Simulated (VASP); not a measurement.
A run of VASP 6.6.1:

Contents of INCAR:

```
PREC = Accurate ; ENCUT = 600
EDIFF = 1E-7 ; ISMEAR = -1
SIGMA = 0.08 ; LREAL = F
LASPH = T ; NELM = 120
ALGO = Normal ; ISIF = 3
LWAVE = F ; LCHARG = F
GGA = PE ; IBRION = 2
NSW = 60 ; EDIFFG = -0.005
GGA_COMPAT = F ; NELMIN = 4
```

File KPOINTS:

```
regular mesh
0
Gamma
  20 20 20
```

File POSCAR:

```
C
1.0
    1.9147512897      0.0000000000      0.0000000000
    0.0000000000      1.9147512897      0.0000000000
    0.0000000000      0.0000000000      1.9147512897
C
1
Direct
    0.0000000000      0.0000000000      0.0000000000
```

Potentials or basis: VASP PAW PBE potentials, release 64 (C).

The run is started by

```sh
$ cat potpaw_PBE.64/C/POTCAR > POTCAR
$ mpirun -np 1 vasp_std > vasp.out
```

Hardware: 1 thread of Intel Xeon 8481C (shared host).

**Question.** How long does it take, and how much memory?

**Answer.** Wall time 32 s on 1 thread of Intel Xeon 8481C (shared host), peak memory 0.12 GiB. Counts: scf iterations 70, k points 286, ion steps 15.
